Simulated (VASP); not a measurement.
# MoS2 in VASP: single point with LDA

Aim: the single point of MoS2 with LDA.

All numbers are computed with VASP 6.6.1; they aren't measurements. Logs are shortened: lines on timing, memory, paths and dates and some standing lists are left out, and cuts for length are marked.

## (1) The cell of the first run

The cell holds a slab with vacuum, 12 atoms: a = 3.122 Å, b = 3.122 Å, c = 37.226 Å, α = 90.00°, β = 90.00°, γ = 120.00°.

## (2) Single point, LDA, collinear spin

File INCAR:

```
PREC = Accurate
ENCUT = 520
EDIFF = 1E-7
ISMEAR = 0
SIGMA = 0.05
LREAL = F
LASPH = T
NELM = 150
ALGO = Normal
ISIF = 2
LWAVE = F
LCHARG = F
ISPIN = 2
MAGMOM = 2 2 2 2 0 0 0 0 0 0 0 0
LORBIT = 11
LMAXMIX = 4
LDIPOL = T
IDIPOL = 3
DIPOL = 0.5 0.5 0.500
GGA = CA
NBANDS = 68
```

File KPOINTS:

```
regular mesh
0
Gamma
  8 8 1
```

File POSCAR:

```
MoS2
1.0
    3.1223002780      0.0000000000      0.0000000000
   -1.5611501390      2.7039913590      0.0000000000
    0.0000000000      0.0000000000     37.2259880630
Mo S
4 8
Direct
    0.6666666667      0.3333333333      0.2568246328
    0.3333333333      0.6666666667      0.4187376275
    0.6666666667      0.3333333333      0.5812624486
    0.3333333333      0.6666666667      0.7431752907
    0.3333333333      0.6666666667      0.2151575178
    0.3333333333      0.6666666667      0.2985820199
    0.3333333333      0.6666666667      0.5395112789
    0.6666666667      0.3333333333      0.3769863884
    0.3333333333      0.6666666667      0.6230136873
    0.6666666667      0.3333333333      0.4604887969
    0.6666666667      0.3333333333      0.7014179052
    0.6666666667      0.3333333333      0.7848424060
```

Potentials or basis: VASP PAW LDA potentials, release 64 (Mo_sv, S).

Launch:

```
$ cat potpaw_LDA.64/Mo_sv/POTCAR potpaw_LDA.64/S/POTCAR > POTCAR
$ mpirun -np 1 vasp_std > vasp.out
```

OUTCAR:

```text
PREC = Accurate
   ENCUT = 520
   EDIFF = 1E-7
   ISMEAR = 0
   LREAL = F
   LASPH = T
   NELM = 150
   ISIF = 2
   ISPIN = 2
   LORBIT = 11
   GGA = CA

 ion  position               nearest neighbor table
   1  0.667  0.333  0.257-   5 2.38   5 2.38   5 2.38   6 2.38   6 2.38   6 2.38
   2  0.333  0.667  0.419-  10 2.38  10 2.38  10 2.38   8 2.38   8 2.38   8 2.38
   3  0.667  0.333  0.581-   7 2.38   7 2.38   7 2.38   9 2.38   9 2.38   9 2.38
   4  0.333  0.667  0.743-  12 2.38  12 2.38  12 2.38  11 2.38  11 2.38  11 2.38
   5  0.333  0.667  0.215-   1 2.38   1 2.38   1 2.38
   6  0.333  0.667  0.299-   1 2.38   1 2.38   1 2.38
   7  0.333  0.667  0.540-   3 2.38   3 2.38   3 2.38
   8  0.667  0.333  0.377-   2 2.38   2 2.38   2 2.38
   9  0.333  0.667  0.623-   3 2.38   3 2.38   3 2.38
  10  0.667  0.333  0.460-   2 2.38   2 2.38   2 2.38
  11  0.667  0.333  0.701-   4 2.38   4 2.38   4 2.38
  12  0.667  0.333  0.785-   4 2.38   4 2.38   4 2.38

  LATTYP: Found a hexagonal cell.
 ALAT       =     3.1223002780
 C/A-ratio  =    11.9226162600

  Lattice vectors:

 A1 = (   3.1223002780,   0.0000000000,   0.0000000000)
 A2 = (  -1.5611501390,   2.7039913590,   0.0000000000)
 A3 = (   0.0000000000,   0.0000000000,  37.2259880630)

Analysis of symmetry for initial positions (statically):
=====================================================================
 Subroutine PRICEL returns:
 Original cell was already a primitive cell.

 Routine SETGRP: Setting up the symmetry group for a
 hexagonal supercell.

 Subroutine GETGRP returns: Found 12 space group operations
 (whereof 12 operations were pure point group operations)
 out of a pool of 24 trial point group operations.

The static configuration has the point symmetry D_3d.

Analysis of symmetry for dynamics (positions and initial velocities):
=====================================================================
 Subroutine PRICEL returns:
 Original cell was already a primitive cell.

 Routine SETGRP: Setting up the symmetry group for a
 hexagonal supercell.

 Subroutine GETGRP returns: Found 12 space group operations
 (whereof 12 operations were pure point group operations)
 out of a pool of 24 trial point group operations.

The dynamic configuration has the point symmetry D_3d.

Analysis of structural, dynamic, and magnetic symmetry:
[... 180 lines left out ...]
      1     -57.8411      1.00000
      2     -57.8404      1.00000
      3     -57.8374      1.00000
      4     -57.8366      1.00000
      5     -32.2344      1.00000
      6     -32.2336      1.00000
[... 659 lines left out ...]
     63       6.1529      0.00000
     64       6.2313      0.00000
 Fermi energy:         3.6872514818

 spin component 2

 k-point     1 :       0.0000    0.0000    0.0000
  band No.  band energies     occupation
      1     -57.8411      1.00000
      2     -57.8404      1.00000
      3     -57.8374      1.00000
      4     -57.8366      1.00000
      5     -32.2344      1.00000
      6     -32.2336      1.00000
[... 659 lines left out ...]
     63       6.1529      0.00000
     64       6.2313      0.00000
 [bands above 64 left out]

------------------------ aborting loop because EDIFF is reached ----------------------------------------

 vacuum level on the upper side and lower side of the slab       (xc-potential included)        -0.007        -0.007

  FORCE on cell =-STRESS in cart. coord.  units (eV):
  Direction    XX          YY          ZZ          XY          YZ          ZX
  --------------------------------------------------------------------------------------
  -------------------------------------------------------------------------------------
  Total        0.1207229      0.1207229      0.1510391      0.0000000      0.0000000      0.0000000
  in kB        0.6154234      0.6154234      0.7699699      0.0000000      0.0000000      0.0000000
  external PRESSURE =       0.6669389 kB  Pullay stress =       0.0000000 kB

 VOLUME and BASIS-vectors are now :
 -----------------------------------------------------------------------------
  energy-cutoff  :      520.00
  volume of cell :      314.29
      direct lattice vectors                 reciprocal lattice vectors
     3.122300278  0.000000000  0.000000000     0.320276691  0.184911834  0.000000000
    -1.561150139  2.703991359  0.000000000     0.000000000  0.369823667  0.000000000
     0.000000000  0.000000000 37.225988063     0.000000000  0.000000000  0.026862954

 POSITION                                       TOTAL-FORCE (eV/Angst)
 -----------------------------------------------------------------------------------
      1.56115      0.90133      9.56055        -0.000000     -0.000000      0.004490
     -0.00000      1.80266     15.58792         0.000000      0.000000      0.003116
      1.56115      0.90133     21.63807        -0.000000     -0.000000     -0.003116
     -0.00000      1.80266     27.66543         0.000000      0.000000     -0.004490
     -0.00000      1.80266      8.00945        -0.000000      0.000000     -0.025489
     -0.00000      1.80266     11.11501        -0.000000     -0.000000      0.016456
     -0.00000      1.80266     20.08384         0.000000      0.000000     -0.017761
      1.56115      0.90133     14.03369        -0.000000     -0.000000     -0.011904
     -0.00000      1.80266     23.19230         0.000000      0.000000      0.011904
      1.56115      0.90133     17.14215        -0.000000      0.000000      0.017761
      1.56115      0.90133     26.11097         0.000000      0.000000     -0.016456
      1.56115      0.90133     29.21653        -0.000000     -0.000000      0.025489
 -----------------------------------------------------------------------------------
    total drift:                                0.000000      0.000000      0.000035

  FREE ENERGIE OF THE ION-ELECTRON SYSTEM (eV)
  ---------------------------------------------------
  free  energy   TOTEN  =       -97.8031293914 eV

  energy  without entropy=      -97.8031293914  energy(sigma->0) =      -97.80312939

 vacuum level on the upper side and lower side of the slab         8.716         8.716

 total charge

# of ion       s       p       d       tot
------------------------------------------
    1        2.306   6.239   4.034  12.579
    2        2.305   6.238   4.034  12.577
    3        2.305   6.238   4.034  12.577
    4        2.306   6.239   4.034  12.579
    5        1.362   2.347   0.000   3.708
    6        1.363   2.342   0.000   3.705
    7        1.363   2.341   0.000   3.705
    8        1.363   2.341   0.000   3.705
    9        1.363   2.341   0.000   3.705
   10        1.363   2.341   0.000   3.705
   11        1.363   2.342   0.000   3.705
   12        1.362   2.347   0.000   3.708
--------------------------------------------------
tot         20.124  43.696  16.138  79.958

 magnetization (x)

# of ion       s       p       d       tot
------------------------------------------
    1       -0.000  -0.000  -0.000  -0.000
    2        0.000   0.000  -0.000  -0.000
    3        0.000   0.000  -0.000  -0.000
    4       -0.000  -0.000  -0.000  -0.000
    5       -0.000   0.000   0.000   0.000
    6        0.000   0.000   0.000   0.000
    7        0.000  -0.000   0.000  -0.000
    8       -0.000   0.000   0.000   0.000
    9       -0.000   0.000   0.000   0.000
   10        0.000  -0.000   0.000  -0.000
   11        0.000   0.000   0.000   0.000
   12       -0.000   0.000   0.000   0.000
--------------------------------------------------
tot          0.000   0.000  -0.000  -0.000
```

OSZICAR:

```text
N       E                     dE             d eps       ncg     rms          rms(c)
DAV:   1     0.984036662631E+03    0.98404E+03   -0.56345E+04  3112   0.139E+03
DAV:   2    -0.330166531383E+02   -0.10171E+04   -0.98200E+03  3208   0.372E+02
DAV:   3    -0.991861176338E+02   -0.66169E+02   -0.64508E+02  3320   0.849E+01
[... 25 lines left out ...]
DAV:  29    -0.978031266293E+02   -0.33687E-05   -0.64148E-08  1980   0.361E-04    0.261E-04
DAV:  30    -0.978031279323E+02   -0.13031E-05   -0.18201E-08  1792   0.189E-04    0.167E-04
DAV:  31    -0.978031290789E+02   -0.11465E-05   -0.33109E-08  1816   0.193E-04    0.792E-05
DAV:  32    -0.978031293285E+02   -0.24963E-06   -0.80606E-09  1732   0.110E-04    0.611E-05
DAV:  33    -0.978031293914E+02   -0.62890E-07   -0.26417E-09  1488   0.815E-05
   1 F= -.97803129E+02 E0= -.97803129E+02  d E =-.125841E-32  mag=     0.0000
```

Wall time 13 min (1 thread of Intel Xeon (Emerald Rapids), shared host); peak memory 0.52 GiB.

What came out:

```yaml
Free_energy: -97.8031 eV
Largest_force: 0.025 eV/Å
Band_gap_on_the_k_mesh: 0.98 eV (least direct gap 2.07 eV)
Net_moment: 0.00 μB per cell
Valence_electrons_inside_the_program's_atomic_spheres: Mo 12.58; S 3.71
```

Forces in eV/Å, atoms in the order of the input:
```
Mo   0.000  0.000  0.004
Mo   0.000  0.000  0.003
Mo   0.000  0.000 -0.003
Mo   0.000  0.000 -0.004
S    0.000  0.000 -0.025
S    0.000  0.000  0.016
S    0.000  0.000 -0.018
S    0.000  0.000 -0.012
S    0.000  0.000  0.012
S    0.000  0.000  0.018
S    0.000  0.000 -0.016
S    0.000  0.000  0.025
```
